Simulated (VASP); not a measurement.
# GaAg3S2 (P6/mmm) in VASP: single point with PBE

Aim: the single point of GaAg3S2 with PBE.

Program: VASP 6.6.1. These are calculated values, not measurements. Logs are shortened: lines on timing, memory, paths and dates and some standing lists are left out, and cuts for length are marked.

### 1 The cell of the first run

The structure is hexagonal, space group P6/mmm (No. 191). Conventional cell: a = 5.522 Å, b = 5.522 Å, c = 7.373 Å, α = 90.00°, β = 90.00°, γ = 120.00°. Ga (site symmetry 6/mmm) has 2 S at 2.11 Å within 2.8 Å. Ag (site symmetry mmm) has 4 Ag at 2.76 Å and 4 S at 3.18 Å within 3.6 Å. Within 2.8 Å of S (site symmetry 6mm) lie 1 Ga at 2.11 Å.

The cell was generated, and may not be a known phase.

### 2 Single point, PBE, collinear spin

Contents of INCAR:

```
PREC = Accurate
ENCUT = 500
EDIFF = 1E-6
ISMEAR = 0
SIGMA = 0.1
LREAL = F
LASPH = T
NELM = 200
ALGO = Normal
ISIF = 2
LWAVE = F
LCHARG = F
ISPIN = 2
MAGMOM = 0 1 1 1 0 0
LORBIT = 11
LMAXMIX = 4
GGA = PE
NBANDS = 42
GGA_COMPAT = F
```

Contents of KPOINTS:

```
Automatic mesh
0
Gamma
  6 6 4
```

Contents of POSCAR:

```
GaAg3S2
1.0
    5.5222362630      0.0000000000      0.0000000000
   -2.7611181315      4.7823968895      0.0000000000
    0.0000000000      0.0000000000      7.3732534097
Ga Ag S
1 3 2
Direct
    0.0000000000      0.0000000000      0.5000000000
    0.5000000000      0.0000000000      0.0000000000
    0.0000000000      0.5000000000      0.0000000000
    0.5000000000      0.5000000000      0.0000000000
    0.0000000000      0.0000000000      0.2133731048
    0.0000000000      0.0000000000      0.7866268952
```

Potentials or basis: VASP PAW PBE potentials, release 64 (Ga_d, Ag, S).

The run is started by

```
> cat potpaw_PBE.64/Ga_d/POTCAR potpaw_PBE.64/Ag/POTCAR potpaw_PBE.64/S/POTCAR > POTCAR
> mpirun -np 1 vasp_std > vasp.out
```

OUTCAR:

```text
PREC = Accurate
   ENCUT = 500
   EDIFF = 1E-6
   ISMEAR = 0
   LREAL = F
   LASPH = T
   NELM = 200
   ISIF = 2
   ISPIN = 2
   LORBIT = 11
   GGA = PE

 ion  position               nearest neighbor table
   1  0.000  0.000  0.500-   5 2.11   6 2.11
   2  0.500  0.000  0.000-   3 2.76   4 2.76   4 2.76   3 2.76   5 3.18   5 3.18   6 3.18   6 3.18

   3  0.000  0.500  0.000-   4 2.76   4 2.76   2 2.76   2 2.76   5 3.18   6 3.18   5 3.18   6 3.18

   4  0.500  0.500  0.000-   3 2.76   3 2.76   2 2.76   2 2.76   5 3.18   6 3.18   5 3.18   6 3.18

   5  0.000  0.000  0.213-   1 2.11   2 3.18   2 3.18   4 3.18   3 3.18   3 3.18   4 3.18
   6  0.000  0.000  0.787-   1 2.11   2 3.18   2 3.18   4 3.18   3 3.18   3 3.18   4 3.18

  LATTYP: Found a hexagonal cell.
 ALAT       =     5.5222362630
 C/A-ratio  =     1.3351933997

  Lattice vectors:

 A1 = (   5.5222362630,   0.0000000000,   0.0000000000)
 A2 = (  -2.7611181315,   4.7823968895,   0.0000000000)
 A3 = (   0.0000000000,   0.0000000000,   7.3732534097)

Analysis of symmetry for initial positions (statically):
=====================================================================
 Subroutine PRICEL returns:
 Original cell was already a primitive cell.

 Routine SETGRP: Setting up the symmetry group for a
 hexagonal supercell.

 Subroutine GETGRP returns: Found 24 space group operations
 (whereof 24 operations were pure point group operations)
 out of a pool of 24 trial point group operations.

The static configuration has the point symmetry D_6h.

Analysis of symmetry for dynamics (positions and initial velocities):
=====================================================================
 Subroutine PRICEL returns:
 Original cell was already a primitive cell.

 Routine SETGRP: Setting up the symmetry group for a
 hexagonal supercell.

 Subroutine GETGRP returns: Found 24 space group operations
 (whereof 24 operations were pure point group operations)
 out of a pool of 24 trial point group operations.

The dynamic configuration has the point symmetry D_6h.

Analysis of structural, dynamic, and magnetic symmetry:
=====================================================================
 Subroutine PRICEL returns:
 Original cell was already a primitive cell.

 Routine SETGRP: Setting up the symmetry group for a
 hexagonal supercell.

 Subroutine GETGRP returns: Found 24 space group operations
 (whereof 24 operations were pure point group operations)
 out of a pool of 24 trial point group operations.

The overall configuration has the point symmetry D_6h.

 Subroutine INISYM returns: Found 24 space group operations
 (whereof 24 operations are pure point group operations),
 and found     1 'primitive' translations

----------------------------------------------------------------------------------------

                                     Primitive cell

  volume of cell :     194.7241

  direct lattice vectors                    reciprocal lattice vectors
     5.522236263  0.000000000  0.000000000     0.181086059  0.104550085  0.000000000
    -2.761118131  4.782396890  0.000000000     0.000000000  0.209100169  0.000000000
     0.000000000  0.000000000  7.373253410     0.000000000  0.000000000  0.135625340

  length of vectors
     5.522236263  5.522236263  7.373253410     0.209100169  0.209100169  0.135625340

  position of ions in fractional coordinates (direct lattice)
     0.000000000  0.000000000  0.500000000
     0.500000000  0.000000000  0.000000000
     0.000000000  0.500000000  0.000000000
     0.500000000  0.500000000  0.000000000
     0.000000000  0.000000000  0.213373105
     0.000000000  0.000000000  0.786626895

  ion indices of the primitive-cell ions
   primitive index   ion index
                 1           1
                 2           2
                 3           3
                 4           4
                 5           5
                 6           6

----------------------------------------------------------------------------------------

 KPOINTS: Automatic mesh

Automatic generation of k-mesh.
 Grid dimensions read from file:
 generate k-points for:    6    6    4

 Generating k-lattice:

  Cartesian coordinates                     Fractional coordinates (reciprocal lattice)
     0.030181010  0.017425014  0.000000000     0.166666667 -0.000000000  0.000000000
     0.000000000  0.034850028  0.000000000     0.000000000  0.166666667  0.000000000
     0.000000000  0.000000000  0.033906335     0.000000000  0.000000000  0.250000000

  Length of vectors
     0.034850028  0.034850028  0.033906335

  Shift w.r.t. Gamma in fractional coordinates (k-lattice)
     0.000000000  0.000000000  0.000000000

 Subroutine IBZKPT returns following result:
 ===========================================

 Found     21 irreducible k-points:

 Following reciprocal coordinates:
            Coordinates               Weight
  0.000000  0.000000  0.000000      1.000000
  0.166667 -0.000000  0.000000      6.000000
  0.333333 -0.000000  0.000000      6.000000
  0.500000 -0.000000  0.000000      3.000000
  0.166667  0.166667  0.000000      6.000000
  0.333333  0.166667  0.000000     12.000000
[... 13 lines left out ...]
  0.333333  0.166667  0.500000     12.000000
  0.333333  0.333333  0.500000      2.000000
   k-points           NKPTS =     21   k-points in BZ     NKDIM =     21   number of bands    NBANDS=     42
   number of dos      NEDOS =    301   number of ions     NIONS =      6
   total plane-waves  NPLWV =  86400
   dimension x,y,z NGX =    40 NGY =   40 NGZ =   54
   dimension x,y,z NGXF=    80 NGYF=   80 NGZF=  108
   ions per type =               1   3   2
   NGX,Y,Z   is equivalent  to a cutoff of  12.04, 12.04, 12.18 a.u.
   NGXF,Y,Z  is equivalent  to a cutoff of  24.08, 24.08, 24.35 a.u.
 SYSTEM =  unknown system
   PREC   = accura    normal or accurate (medium, high low for compatibility)
   ISTART =      0    job   : 0-new  1-cont  2-samecut
   ICHARG =      2    charge: 1-file 2-atom 10-const
   ISPIN  =      2    spin polarized calculation?
   LNONCOLLINEAR =      F non collinear calculations
   LSORBIT =      F    spin-orbit coupling
   LASPH  =      T    aspherical Exc in radial PAW
   ENCUT  =  500.0 eV  36.75 Ry    6.06 a.u.  10.07 10.07 13.44*2*pi/ulx,y,z
   NELM   =    200;   NELMIN=  2; NELMDL= -5     # of ELM steps
   EDIFF  = 0.1E-05   stopping-criterion for ELM
   LREAL  =      F    real-space projection
   EDIFFG = 0.1E-04   stopping-criterion for IOM
   NSW    =      0    number of steps for IOM
   IBRION =     -1    ionic relax: 0-MD 1-quasi-New 2-CG
   NFREE  =      0    steps in history (QN), initial steepest desc. (CG)
   ISIF   =      2    stress and relaxation
   ISYM   =      2    0-nonsym 1-usesym 2-fastsym
   POTIM  = 0.5000    time-step for ionic-motion
   TEBEG  =    0.0;   TEEND  =   0.0 temperature during run
   PSTRESS=    0.0 pullay stress
   NELECT =      58.0000    total number of electrons
   NUPDOWN=      -1.0000    fix difference up-down
   EMIN   =  10.00;   EMAX   =-10.00  energy-range for DOS
   EFERMI =   0.00;   METHOD = LEGACY
   ISMEAR =     0;   SIGMA  =   0.10  broadening in eV -4-tet -1-fermi 0-gaus
   EFERMI_NEDOS =   21; number of points for ismear=-14 and -15
   IALGO  =     38    algorithm
   IMIX   =      4    mixing-type and parameters
     AMIX     =   0.40;   BMIX     =  1.00
     AMIX_MAG =   1.60;   BMIX_MAG =  1.00
  volume/ion in A,a.u.               =      32.45       219.01
  Fermi-wavevector in a.u.,A,eV,Ry     =   1.093312  2.066061 16.263477  1.195332
  Thomas-Fermi vector in A             =   2.229595
   LORBIT       =     11    0 simple, 1 ext, 2 COOP (PROOUT), +10 PAW based schemes
   GGA     = PE    functional components
   LHFCALC =     F    Hartree Fock is set to
   AEXX    =    0.0000 exact exchange contribution
   IVDW    =     0    specifies the selected vdW correction
   LEPSILON=     F    determine dielectric tensor
   LRPA    =     F    only Hartree local field effects (RPA)
 spin polarized calculation
 Gauss-broadening in eV      SIGMA  =   0.10
  energy-cutoff  :      500.00
  volume of cell :      194.72
 maximum number of plane-waves:      4958
   NGX = 21   NGY = 21   NGZ = 27

 number of electron      57.9999997 magnetization      -0.0003876

 number of electron      57.9999997 magnetization       0.0000223

 Free energy of the ion-electron system (eV)
  ---------------------------------------------------
  ext. energy  EPLUGINS =         0.00000000
  ---------------------------------------------------
  free energy    TOTEN  =       -17.34300208 eV

  energy without entropy =      -17.33236991  energy(sigma->0) =      -17.33768600

 E-fermi :   1.8618     XC(G=0):  -7.7160

 val. band max:        1.8287277484   @ k =   0.3333   0.1667   0.0000
 cond. band min:       1.8674373898   @ k =   0.3333   0.1667   0.5000
 fundamental gap:      0.0387096414
 Fermi energy:         1.8617911773

 spin component 1

 k-point     1 :       0.0000    0.0000    0.0000
  band No.  band energies     occupation
      1     -14.3641      1.00000
      2     -13.9181      1.00000
      3     -13.9181      1.00000
      4     -13.8364      1.00000
      5     -13.8364      1.00000
      6     -11.0221      1.00000
[... 33 lines left out ...]
     40       8.2876      0.00000
     41       8.2876      0.00000

 k-point     2 :       0.1667   -0.0000    0.0000
  band No.  band energies     occupation
      1     -14.3637      1.00000
      2     -13.9181      1.00000
      3     -13.9180      1.00000
      4     -13.8365      1.00000
      5     -13.8364      1.00000
      6     -11.0098      1.00000
[... 825 lines left out ...]
     40       9.2179      0.00000
     41       9.4175      0.00000

 k-point    21 :       0.3333    0.3333    0.5000
  band No.  band energies     occupation
      1     -14.3504      1.00000
      2     -13.9179      1.00000
      3     -13.9179      1.00000
      4     -13.8366      1.00000
      5     -13.8366      1.00000
      6     -11.0910      1.00000
[... 33 lines left out ...]
     40       9.3011      0.00000
     41      10.2572      0.00000
 Fermi energy:         1.8617911773

 spin component 2

 k-point     1 :       0.0000    0.0000    0.0000
  band No.  band energies     occupation
      1     -14.3641      1.00000
      2     -13.9181      1.00000
      3     -13.9181      1.00000
      4     -13.8364      1.00000
      5     -13.8364      1.00000
      6     -11.0221      1.00000
[... 33 lines left out ...]
     40       8.2876      0.00000
     41       8.2876      0.00000

 k-point     2 :       0.1667   -0.0000    0.0000
  band No.  band energies     occupation
      1     -14.3637      1.00000
      2     -13.9181      1.00000
      3     -13.9180      1.00000
      4     -13.8365      1.00000
      5     -13.8364      1.00000
      6     -11.0098      1.00000
[... 825 lines left out ...]
     40       9.2179      0.00000
     41       9.4175      0.00000

 k-point    21 :       0.3333    0.3333    0.5000
  band No.  band energies     occupation
      1     -14.3504      1.00000
      2     -13.9179      1.00000
      3     -13.9179      1.00000
      4     -13.8366      1.00000
      5     -13.8366      1.00000
      6     -11.0910      1.00000
[... 33 lines left out ...]
     40       9.3011      0.00000
     41      10.2572      0.00000
 [bands above 41 left out]

------------------------ aborting loop because EDIFF is reached ----------------------------------------

  FORCE on cell =-STRESS in cart. coord.  units (eV):
  Direction    XX          YY          ZZ          XY          YZ          ZX
  --------------------------------------------------------------------------------------
  -------------------------------------------------------------------------------------
  Total        0.0795315      0.0795315     -0.2115184      0.0000000     -0.0000000     -0.0000000
  in kB        0.6543799      0.6543799     -1.7403592      0.0000000     -0.0000000     -0.0000000
  external PRESSURE =      -0.1438664 kB  Pullay stress =       0.0000000 kB

 VOLUME and BASIS-vectors are now :
 -----------------------------------------------------------------------------
  energy-cutoff  :      500.00
  volume of cell :      194.72
      direct lattice vectors                 reciprocal lattice vectors
     5.522236263  0.000000000  0.000000000     0.181086059  0.104550085  0.000000000
    -2.761118131  4.782396890  0.000000000     0.000000000  0.209100169  0.000000000
     0.000000000  0.000000000  7.373253410     0.000000000  0.000000000  0.135625340

 POSITION                                       TOTAL-FORCE (eV/Angst)
 -----------------------------------------------------------------------------------
      0.00000      0.00000      3.68663         0.000000      0.000000      0.000000
      2.76112      0.00000      0.00000         0.000000      0.000000      0.000000
     -1.38056      2.39120      0.00000         0.000000      0.000000      0.000000
      1.38056      2.39120      0.00000         0.000000      0.000000      0.000000
      0.00000      0.00000      1.57325        -0.000000      0.000000      0.051207
      0.00000      0.00000      5.80000         0.000000     -0.000000     -0.051207
 -----------------------------------------------------------------------------------
    total drift:                               -0.000000      0.000000     -0.000000

  FREE ENERGIE OF THE ION-ELECTRON SYSTEM (eV)
  ---------------------------------------------------
  free  energy   TOTEN  =       -17.3430020821 eV

  energy  without entropy=      -17.3323699105  energy(sigma->0) =      -17.33768600

 total charge

# of ion       s       p       d       tot
------------------------------------------
    1        0.965   0.710   9.997  11.671
    2        0.397   0.149   9.241   9.788
    3        0.397   0.149   9.241   9.788
    4        0.397   0.149   9.241   9.788
    5        1.385   2.261   0.000   3.645
    6        1.385   2.261   0.000   3.645
--------------------------------------------------
tot          4.926   5.679  37.720  48.325

 magnetization (x)

# of ion       s       p       d       tot
------------------------------------------
    1       -0.000   0.000  -0.000  -0.000
    2        0.000  -0.000   0.000   0.000
    3        0.000  -0.000   0.000   0.000
    4        0.000  -0.000   0.000   0.000
    5        0.000   0.000   0.000   0.000
    6        0.000   0.000   0.000   0.000
--------------------------------------------------
tot          0.000   0.000   0.000   0.000
```

Run time: 13 min. Hardware: 1 thread of AMD EPYC 7R13, shared host; peak memory 0.5 GiB.

What came out:

| Item | Value |
| --- | --- |
| Free energy | -17.3430 eV |
| Pressure | 0.0 GPa |
| Largest force | 0.051 eV/Å |
| Band gap on the k mesh | zero (filled and empty bands overlap) |
| Net moment | 0.00 μB per cell |
| Valence electrons inside the program's atomic spheres | Ga 11.67; Ag 9.79; S 3.65 |

Forces on the atoms (eV/Å):
```
Ga   0.000  0.000  0.000
Ag   0.000  0.000  0.000
Ag   0.000  0.000  0.000
Ag   0.000  0.000  0.000
S    0.000  0.000  0.051
S    0.000  0.000 -0.051
```

Stress tensor (GPa, compression positive):
```
 0.07  0.00  0.00
 0.00  0.07  0.00
 0.00  0.00 -0.17
```

The gap in the log of VASP goes by the Fermi energy; the results here count the filled bands.